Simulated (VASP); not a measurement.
# CuH3 (Fm-3m) in VASP: single point with PBE

Aim: the single point of CuH3 with PBE.

All numbers are computed with VASP 6.6.1; they aren't measurements. Logs are shortened: lines on timing, memory, paths and dates and some standing lists are left out, and cuts for length are marked.

## (1) The cell of the first run

Symmetry: Fm-3m, No. 225, cubic system. The conventional cell has a = 5.572 Å, b = 5.572 Å, c = 5.572 Å, α = 90.00°, β = 90.00°, γ = 90.00°. Within 2.6 Å of Cu (site symmetry -43m) lie 12 H at 1.98 Å. H (site symmetry 4mm) has 8 H at 1.71 to 2.23 Å and 4 Cu at 1.98 Å within 2.3 Å.

## (2) Single point, PBE

INCAR

```
SYSTEM = CuH3
PREC = Accurate
ENCUT = 600
EDIFF = 1E-6
ISMEAR = 0
SIGMA = 0.1
LREAL = .False.
LASPH = .True.
NELM = 120
ALGO = Normal
ISIF = 2
LWAVE = .False.
LCHARG = .True.
GGA = PE
LELF = .True.
LVHAR = .True.
NBANDS = 24
GGA_COMPAT = .False.
```

KPOINTS

```
regular mesh
0
Gamma
  4 4 4
  0 0 0
```

POSCAR

```
CuH3
1.0
    0.0000000000      2.7858543365      2.7858543365
    2.7858543365      0.0000000000      2.7858543365
    2.7858543365      2.7858543365      0.0000000000
Cu H
2 6
Direct
    0.2500000000      0.2500000000      0.2500000000
    0.7500000000      0.7500000000      0.7500000000
    0.7825250016      0.2174749984      0.2174749984
    0.2174749984      0.7825250016      0.7825250016
    0.2174749984      0.7825250016      0.2174749984
    0.7825250016      0.2174749984      0.7825250016
    0.2174749984      0.2174749984      0.7825250016
    0.7825250016      0.7825250016      0.2174749984
```

Potentials or basis: VASP PAW PBE potentials, release 64 (Cu, H).

Run with:

```console
$ cat potpaw_PBE.64/Cu/POTCAR potpaw_PBE.64/H/POTCAR > POTCAR
$ mpirun -np 1 vasp_std > vasp.out
```

OUTCAR:

```text
SYSTEM = CuH3
   PREC = Accurate
   ENCUT = 600
   EDIFF = 1E-6
   ISMEAR = 0
   LREAL = .False.
   LASPH = .True.
   NELM = 120
   ISIF = 2
   GGA = PE

 ion  position               nearest neighbor table
   1  0.250  0.250  0.250-   2 2.79   2 2.79   2 2.79   2 2.79   2 2.79   2 2.79
   2  0.750  0.750  0.750-   1 2.79   1 2.79   1 2.79   1 2.79   1 2.79   1 2.79
   3  0.783  0.217  0.217-
   4  0.217  0.783  0.783-
   5  0.217  0.783  0.217-
   6  0.783  0.217  0.783-
   7  0.217  0.217  0.783-
   8  0.783  0.783  0.217-

  LATTYP: Found a face centered cubic cell.
 ALAT       =     5.5717086730

  Lattice vectors:

 A1 = (   0.0000000000,   2.7858543365,   2.7858543365)
 A2 = (   2.7858543365,   0.0000000000,   2.7858543365)
 A3 = (   2.7858543365,   2.7858543365,   0.0000000000)

Analysis of symmetry for initial positions (statically):
=====================================================================
 Subroutine PRICEL returns:
 Original cell was already a primitive cell.

 Routine SETGRP: Setting up the symmetry group for a
 face centered cubic supercell.

 Subroutine GETGRP returns: Found 48 space group operations
 (whereof 48 operations were pure point group operations)
 out of a pool of 48 trial point group operations.

The static configuration has the point symmetry O_h .

Analysis of symmetry for dynamics (positions and initial velocities):
=====================================================================
 Subroutine PRICEL returns:
 Original cell was already a primitive cell.

 Routine SETGRP: Setting up the symmetry group for a
 face centered cubic supercell.

 Subroutine GETGRP returns: Found 48 space group operations
 (whereof 48 operations were pure point group operations)
 out of a pool of 48 trial point group operations.

The dynamic configuration has the point symmetry O_h .

 Subroutine INISYM returns: Found 48 space group operations
 (whereof 48 operations are pure point group operations),
 and found     1 'primitive' translations

----------------------------------------------------------------------------------------

                                     Primitive cell

  volume of cell :      43.2419

  direct lattice vectors                    reciprocal lattice vectors
     0.000000000  2.785854336  2.785854336    -0.179478156  0.179478156  0.179478156
     2.785854336  0.000000000  2.785854336     0.179478156 -0.179478156  0.179478156
     2.785854336  2.785854336  0.000000000     0.179478156  0.179478156 -0.179478156

  length of vectors
     3.939792985  3.939792985  3.939792985     0.310865286  0.310865286  0.310865286

  position of ions in fractional coordinates (direct lattice)
     0.250000000  0.250000000  0.250000000
     0.750000000  0.750000000  0.750000000
     0.782525002  0.217474998  0.217474998
     0.217474998  0.782525002  0.782525002
     0.217474998  0.782525002  0.217474998
     0.782525002  0.217474998  0.782525002
     0.217474998  0.217474998  0.782525002
     0.782525002  0.782525002  0.217474998

  ion indices of the primitive-cell ions
   primitive index   ion index
                 1           1
                 2           2
                 3           3
                 4           4
                 5           5
                 6           6
                 7           7
                 8           8

----------------------------------------------------------------------------------------

 KPOINTS: regular mesh

Automatic generation of k-mesh.
 Grid dimensions read from file:
 generate k-points for:    4    4    4

 Generating k-lattice:

  Cartesian coordinates                     Fractional coordinates (reciprocal lattice)
    -0.044869539  0.044869539  0.044869539     0.250000000  0.000000000  0.000000000
     0.044869539 -0.044869539  0.044869539     0.000000000  0.250000000  0.000000000
     0.044869539  0.044869539 -0.044869539     0.000000000  0.000000000  0.250000000

  Length of vectors
     0.077716321  0.077716321  0.077716321

  Shift w.r.t. Gamma in fractional coordinates (k-lattice)
     0.000000000  0.000000000  0.000000000

 Subroutine IBZKPT returns following result:
 ===========================================

 Found      8 irreducible k-points:

 Following reciprocal coordinates:
            Coordinates               Weight
  0.000000  0.000000  0.000000      1.000000
  0.250000  0.000000  0.000000      8.000000
  0.500000  0.000000  0.000000      4.000000
  0.250000  0.250000  0.000000      6.000000
  0.500000  0.250000  0.000000     24.000000
 -0.250000  0.250000  0.000000     12.000000
  0.500000  0.500000  0.000000      3.000000
 -0.250000  0.500000  0.250000      6.000000
   k-points           NKPTS =      8   k-points in BZ     NKDIM =      8   number of bands    NBANDS=     24
   number of dos      NEDOS =    301   number of ions     NIONS =      8
   total plane-waves  NPLWV =  32768
   dimension x,y,z NGX =    32 NGY =   32 NGZ =   32
   dimension x,y,z NGXF=    64 NGYF=   64 NGZF=   64
   ions per type =               2   6
   NGX,Y,Z   is equivalent  to a cutoff of  13.50, 13.50, 13.50 a.u.
   NGXF,Y,Z  is equivalent  to a cutoff of  27.01, 27.01, 27.01 a.u.
 SYSTEM =  CuH3
   PREC   = accura    normal or accurate (medium, high low for compatibility)
   ISTART =      0    job   : 0-new  1-cont  2-samecut
   ICHARG =      2    charge: 1-file 2-atom 10-const
   ISPIN  =      1    spin polarized calculation?
   LNONCOLLINEAR =      F non collinear calculations
   LSORBIT =      F    spin-orbit coupling
   LASPH  =      T    aspherical Exc in radial PAW
   ENCUT  =  600.0 eV  44.10 Ry    6.64 a.u.   7.87  7.87  7.87*2*pi/ulx,y,z
   NELM   =    120;   NELMIN=  2; NELMDL= -5     # of ELM steps
   EDIFF  = 0.1E-05   stopping-criterion for ELM
   LREAL  =      F    real-space projection
   EDIFFG = 0.1E-04   stopping-criterion for IOM
   NSW    =      0    number of steps for IOM
   IBRION =     -1    ionic relax: 0-MD 1-quasi-New 2-CG
   NFREE  =      0    steps in history (QN), initial steepest desc. (CG)
   ISIF   =      2    stress and relaxation
   ISYM   =      2    0-nonsym 1-usesym 2-fastsym
   POTIM  = 0.5000    time-step for ionic-motion
   TEBEG  =    0.0;   TEEND  =   0.0 temperature during run
   PSTRESS=    0.0 pullay stress
   NELECT =      28.0000    total number of electrons
   NUPDOWN=      -1.0000    fix difference up-down
   EMIN   =  10.00;   EMAX   =-10.00  energy-range for DOS
   EFERMI =   0.00;   METHOD = LEGACY
   ISMEAR =     0;   SIGMA  =   0.10  broadening in eV -4-tet -1-fermi 0-gaus
   EFERMI_NEDOS =   21; number of points for ismear=-14 and -15
   IALGO  =     38    algorithm
   IMIX   =      4    mixing-type and parameters
     AMIX     =   0.40;   BMIX     =  1.00
     AMIX_MAG =   1.60;   BMIX_MAG =  1.00
  volume/ion in A,a.u.               =       5.41        36.48
  Fermi-wavevector in a.u.,A,eV,Ry     =   1.416313  2.676443 27.292488  2.005941
  Thomas-Fermi vector in A             =   2.537660
   LORBIT       =      0    0 simple, 1 ext, 2 COOP (PROOUT), +10 PAW based schemes
   GGA     = PE    functional components
   LHFCALC =     F    Hartree Fock is set to
   AEXX    =    0.0000 exact exchange contribution
   IVDW    =     0    specifies the selected vdW correction
   LEPSILON=     F    determine dielectric tensor
   LRPA    =     F    only Hartree local field effects (RPA)
 non-spin polarized calculation
 Gauss-broadening in eV      SIGMA  =   0.10
  energy-cutoff  :      600.00
  volume of cell :       43.24
 maximum number of plane-waves:      1459
   NGX = 15   NGY = 15   NGZ = 15

 number of electron      27.9999976 magnetization

 Free energy of the ion-electron system (eV)
  ---------------------------------------------------
  ext. energy  EPLUGINS =         0.00000000
  ---------------------------------------------------
  free energy    TOTEN  =       -22.31876241 eV

  energy without entropy =      -22.31874888  energy(sigma->0) =      -22.31875565

 E-fermi :   6.1252     XC(G=0): -11.7118

 val. band max:        5.8782076634   @ k =   0.5000   0.5000   0.0000
 cond. band min:       6.4080393678   @ k =   0.5000   0.2500   0.0000
 fundamental gap:      0.5298317044
 Fermi energy:         6.1252418568

 k-point     1 :       0.0000    0.0000    0.0000
  band No.  band energies     occupation
      1      -7.6296      2.00000
      2      -0.5091      2.00000
      3      -0.5091      2.00000
      4      -0.5091      2.00000
      5       0.5210      2.00000
      6       0.5210      2.00000
[... 16 lines left out ...]
     23      14.2696      0.00000
     24      14.2696      0.00000

 k-point     2 :       0.2500    0.0000    0.0000
  band No.  band energies     occupation
      1      -6.7980      2.00000
      2      -1.3676      2.00000
      3      -0.1441      2.00000
      4      -0.1441      2.00000
      5       0.6739      2.00000
      6       0.6739      2.00000
[... 16 lines left out ...]
     23      16.8812      0.00000
     24      18.0177      0.00000

 k-point     3 :       0.5000    0.0000    0.0000
  band No.  band energies     occupation
      1      -5.1110      2.00000
      2      -3.3844      2.00000
      3       0.3552      2.00000
      4       0.3552      2.00000
      5       0.9675      2.00000
      6       0.9675      2.00000
[... 16 lines left out ...]
     23      17.7404      0.00000
     24      19.7635      0.00000

 k-point     4 :       0.2500    0.2500    0.0000
  band No.  band energies     occupation
      1      -6.5200      2.00000
      2      -1.1223      2.00000
      3      -0.1148      2.00000
      4      -0.1148      2.00000
      5       0.3144      2.00000
      6       0.8489      2.00000
[... 16 lines left out ...]
     23      16.0043      0.00000
     24      18.3691      0.00000

 k-point     5 :       0.5000    0.2500    0.0000
  band No.  band energies     occupation
      1      -4.8887      2.00000
      2      -2.3903      2.00000
      3      -0.6666      2.00000
      4       0.3740      2.00000
      5       0.4003      2.00000
      6       1.1942      2.00000
[... 16 lines left out ...]
     23      19.1789      0.00000
     24      21.5268      0.00000

 k-point     6 :      -0.2500    0.2500    0.0000
  band No.  band energies     occupation
      1      -5.5306      2.00000
      2      -1.9188      2.00000
      3      -0.8072      2.00000
      4       0.3209      2.00000
      5       0.7173      2.00000
      6       0.9256      2.00000
[... 16 lines left out ...]
     23      18.5221      0.00000
     24      19.4881      0.00000

 k-point     7 :       0.5000    0.5000    0.0000
  band No.  band energies     occupation
      1      -4.1684      2.00000
      2      -2.6547      2.00000
      3      -0.7879      2.00000
      4       0.6544      2.00000
      5       0.6544      2.00000
      6       1.1224      2.00000
[... 16 lines left out ...]
     23      19.4617      0.00000
     24      20.5679      0.00000

 k-point     8 :      -0.2500    0.5000    0.2500
  band No.  band energies     occupation
      1      -4.0356      2.00000
      2      -1.5462      2.00000
      3      -1.5462      2.00000
      4      -1.3821      2.00000
      5       1.1687      2.00000
      6       1.4367      2.00000
[... 16 lines left out ...]
     23      19.9460      0.00000
     24      20.9970      0.00000

------------------------ aborting loop because EDIFF is reached ----------------------------------------

  FORCE on cell =-STRESS in cart. coord.  units (eV):
  Direction    XX          YY          ZZ          XY          YZ          ZX
  --------------------------------------------------------------------------------------
  -------------------------------------------------------------------------------------
  Total       -0.0730740     -0.0730740     -0.0730740     -0.0000000     -0.0000000     -0.0000000
  in kB       -2.7075000     -2.7075000     -2.7075000     -0.0000000     -0.0000000     -0.0000000
  external PRESSURE =      -2.7075000 kB  Pullay stress =       0.0000000 kB

 VOLUME and BASIS-vectors are now :
 -----------------------------------------------------------------------------
  energy-cutoff  :      600.00
  volume of cell :       43.24
      direct lattice vectors                 reciprocal lattice vectors
     0.000000000  2.785854336  2.785854336    -0.179478156  0.179478156  0.179478156
     2.785854336  0.000000000  2.785854336     0.179478156 -0.179478156  0.179478156
     2.785854336  2.785854336  0.000000000     0.179478156  0.179478156 -0.179478156

 POSITION                                       TOTAL-FORCE (eV/Angst)
 -----------------------------------------------------------------------------------
      1.39293      1.39293      1.39293        -0.000000     -0.000000      0.000000
      4.17878      4.17878      4.17878        -0.000000     -0.000000      0.000000
      1.21171      2.78585      2.78585        -0.018605     -0.000000      0.000000
      4.36000      2.78585      2.78585         0.018605     -0.000000      0.000000
      2.78585      1.21171      2.78585        -0.000000     -0.018605      0.000000
      2.78585      4.36000      2.78585        -0.000000      0.018605      0.000000
      2.78585      2.78585      1.21171        -0.000000     -0.000000     -0.018605
      2.78585      2.78585      4.36000        -0.000000     -0.000000      0.018605
 -----------------------------------------------------------------------------------
    total drift:                                0.000000     -0.000000      0.000000

  FREE ENERGIE OF THE ION-ELECTRON SYSTEM (eV)
  ---------------------------------------------------
  free  energy   TOTEN  =       -22.3187624142 eV

  energy  without entropy=      -22.3187488802  energy(sigma->0) =      -22.31875565
```

Wall time 15 s (1 thread of Intel Xeon 8481C, shared host); peak memory 0.17 GiB.

What came out:

```
Free energy            : -22.3188 eV
Pressure               : -0.3 GPa
Largest force          : 0.019 eV/Å
Band gap on the k mesh : zero (bands 14 and 15 overlap by 0.84 eV)
```

Forces on the atoms (eV/Å):
```
Cu   0.000  0.000  0.000
Cu   0.000  0.000  0.000
H   -0.019  0.000  0.000
H    0.019  0.000  0.000
H    0.000 -0.019  0.000
H    0.000  0.019  0.000
H    0.000  0.000 -0.019
H    0.000  0.000  0.019
```

Caveat: the k points lie up to 0.49 Å⁻¹ apart, too coarse for converged energies and pressures of a metal.

The gap in the log of VASP goes by the Fermi energy; the results here count the filled bands.